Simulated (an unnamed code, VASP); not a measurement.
One calculation of BN, two programs

```
B N
1.0
     0.00677    1.80481    1.80481
     1.80481    0.00677    1.80481
     1.81158    1.81158    0.00000
B N
1 1
Cartesian
  0.0000 0.0000 0.0000
  2.7174 2.7174 2.7072
```

Change from the starting cell: strain +0.0075 x Voigt [0, 0, 0, 0, 0, 1], atoms carried along.

Alike in both runs: task single point; functional r2SCAN; k mesh 12 × 12 × 12; occupations gaussian, width 0.05 eV; no spin polarisation.

|  | VASP | unnamed code |
| --- | --- | --- |
| version | VASP 6.6.1 | unnamed code |
| potentials or method | VASP PAW PBE potentials, release 64 (B_h, N_h) | scalar-relativistic, plane waves, PAW |
| plane-wave cutoff (eV) | 1460 | 500 |
| valence electrons in the cell | 8 | 8 |

The unnamed code gave:

```
gap on the k mesh at the Fermi level (eV)                     : 4.98
least direct gap on the mesh (eV)                             : 9.47
pressure (GPa)                                                : 0.1
traceless stress, the component that is largest in VASP (GPa) : -3.51
rms of the force components (eV/Å)                            : 0.003
```

Estimate VASP's values.

gap on the k mesh at the Fermi level (eV): 4.98; least direct gap on the mesh (eV): 9.45; pressure (GPa): -0.4; traceless stress, the component that is largest in VASP (GPa): -3.51; rms of the force components (eV/Å): 0.004.

VASP's potentials were made for PBE, not for r2SCAN. Atom by atom the forces differ by 0.000 eV/Å (rms over components).

Cost of the runs:

|  | VASP | unnamed code |
| --- | --- | --- |
| wall time | not given | 4.3 s |
| run on | 1 core | 1 thread |
| processor | AMD EPYC 7R43 (Zen 3) | Intel Xeon 6975P-C (Granite Rapids) |
| launch command | `mpirun -np 1 vasp_std > vasp.out` | `dft run input.yaml --threads 1 --pin off --max-ram 2560MiB --backend cpu --events-out ev --progress --plain --runs-dir out` |

Each run was timed once on a host shared with other jobs, which can slow it. A run may also have computed things that aren't shown. The unnamed code was a development build.
